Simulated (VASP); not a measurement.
Here is a VASP 6.6.1 calculation.

POSCAR

```
V
1.0
   -1.4917693464      1.4917693464      1.4917693464
    1.4917693464     -1.4917693464      1.4917693464
    1.4917693464      1.4917693464     -1.4917693464
V
1
Direct
    0.0000000000      0.0000000000      0.0000000000
```

Contents of INCAR.step1:

```
SYSTEM = V
PREC     = Accurate       ! precision mode
ENCUT    = 520            ! plane-wave cutoff, eV
ISMEAR   = -1             ! smearing method
SIGMA    = 0.1            ! smearing width, eV
LREAL    = .False.        ! projectors in reciprocal space
LASPH    = .True.         ! aspherical terms in the spheres
NELM     = 80             ! most SCF steps
NBANDS   = 12             ! bands
GGA      = PE             ! functional
ALGO     = Normal         ! electronic algorithm
EDIFF    = 1E-4           ! SCF threshold, eV
LWAVE    = .True.         ! write WAVECAR
LCHARG   = .False.        ! write CHGCAR
```

File INCAR.step2:

```
SYSTEM = V
PREC     = Accurate       ! precision mode
ENCUT    = 520            ! plane-wave cutoff, eV
EDIFF    = 1E-7           ! SCF threshold, eV
ISMEAR   = -1             ! smearing method
SIGMA    = 0.1            ! smearing width, eV
LREAL    = .False.        ! projectors in reciprocal space
LASPH    = .True.         ! aspherical terms in the spheres
NELM     = 80             ! most SCF steps
ALGO     = Normal         ! electronic algorithm
ISIF     = 2              ! what is computed and relaxed
LWAVE    = .False.        ! write WAVECAR
LCHARG   = .False.        ! write CHGCAR
METAGGA  = R2SCAN         ! meta-GGA
LMIXTAU  = .True.       
NBANDS   = 12             ! bands
ISTART   = 1
```

The input KPOINTS:

```
Automatic mesh
0
Gamma
  24 24 24
  0 0 0
```

Potentials or basis: VASP PAW PBE potentials, release 64 (V_sv).

The run is started by

```sh
$ cat potpaw_PBE.64/V_sv/POTCAR > POTCAR
$ cp INCAR.step1 INCAR
$ mpirun -np 1 vasp_std > vasp.out
$ cp INCAR.step2 INCAR
$ mpirun -np 1 vasp_std > vasp.out
```

**Question.** What does it give for the band gap on the k mesh?

**Answer.** Zero (an odd number of electrons rules out a gap without spin polarisation).

**Question.** Estimate the pressure.

**Answer.** 0.8 GPa.

Caveat: the PAW data sets were made with another functional, which shifts forces and pressure a little.

Run time: the r2SCAN single point behind this took 2.8 min on one MPI rank of Intel Xeon 8481C. The host was shared, so the time is rough.
